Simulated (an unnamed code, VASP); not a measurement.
# Two plane-wave programs on RbH3

```xyz
4
Lattice="2.6050 -2.6317 0.0000 2.6050 2.6317 0.0000 0.0000 0.0000 5.0107" Properties=species:S:1:pos:R:3 pbc="T T T"
Rb    0.0000    0.0000    0.0000
H     2.6050    0.0000    1.4495
H     2.6050    0.0000    2.5054
H     2.6050    0.0000    3.5613
```

Alike in both runs: functional PBE; k mesh 6 × 6 × 4; occupations gaussian, width 0.1 eV; no spin polarisation.

The unnamed code relaxed the structure, and its values are those at the end. VASP's run is a single point on that final structure, the one shown.

|  | VASP | unnamed code |
| --- | --- | --- |
| version | VASP 6.6.1 | unnamed code |
| potentials or method | VASP PAW PBE potentials, release 64 (Rb_sv, H) | scalar-relativistic, plane waves, PAW |
| plane-wave cutoff (eV) | 520 | 420 |
| valence electrons in the cell | 12 | 12 |

|  | VASP | unnamed code | unnamed code less VASP |
| --- | --- | --- | --- |
| gap on the k mesh at the Fermi level (eV) | 1.82 | 1.83 | +0.006 |
| least direct gap on the mesh (eV) | 2.30 | 2.30 | +0.002 |
| pressure (GPa) | -0.2 | -0.1 | +0.06 |
| rms of the force components (eV/Å) | 0.009 | 0.006 | -0.0035 |

Cost of the runs:

- unnamed code: 6.3 s of wall time on 1 thread of an Arm Neoverse V1, started by `dft run input.yaml --threads 1 --pin off --max-ram 2048MiB --backend cpu --events-out ev --progress --plain --runs-dir out`.

Each time is that of a single run on a shared host, so it is rough. The unnamed code's time covers its whole relaxation, of 3 steps. The unnamed code was a development build.
